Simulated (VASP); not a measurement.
Write the native input for VASP 6.6.1 that does the following.

```
Task                   : electric field gradients
Functional             : PBE
Potentials or basis    : VASP PAW PBE potentials, release 64 (In_d)
Cutoff                 : 520 eV
k mesh                 : 12 × 12 × 12
Occupations            : fermi-dirac, width 0.03 eV
Spin                   : no spin polarisation
Dipole correction      : no
Further INCAR settings : ALGO = Normal; EDIFF = 1e-08; NBANDS = 12
```

The structure of In lies in POSCAR:

```
In
1.0
    3.0243642388      0.0000000000      0.0000000000
    0.0000000000      3.0243642388      0.0000000000
    0.0000000000      0.0000000000      3.0243642388
In
1
Direct
    0.0000000000      0.0000000000      0.0000000000
```

This cell differs from its parent crystal: volume scaled by 0.9405.

One way to write it, as run:

INCAR

```
PREC = Accurate ; ENCUT = 520
EDIFF = 1E-8 ; ISMEAR = -1
SIGMA = 0.03 ; LREAL = False
LASPH = True ; NELM = 100
ALGO = Normal ; ISIF = 2
LWAVE = False ; LCHARG = False
GGA = PE ; LEFG = True
NBANDS = 12
```

KPOINTS

```
Automatic mesh
0
Gamma
  12 12 12
```

Potentials or basis: VASP PAW PBE potentials, release 64 (In_d).

Run with:

```bash
$ cat potpaw_PBE.64/In_d/POTCAR > POTCAR
$ mpirun -np 1 vasp_std > vasp.out
```

It gave:

| Quantity | Value |
| --- | --- |
| Pressure | 2.3 GPa |

Caveat: without QUAD_EFG the Cq values of the log hold for a quadrupole moment of 1 mb, not for the nuclei.

Wall time 9.6 s on 1 thread of Intel(R) Xeon(R) 6975P-C (Granite Rapids) (shared host), peak memory 0.14 GiB.
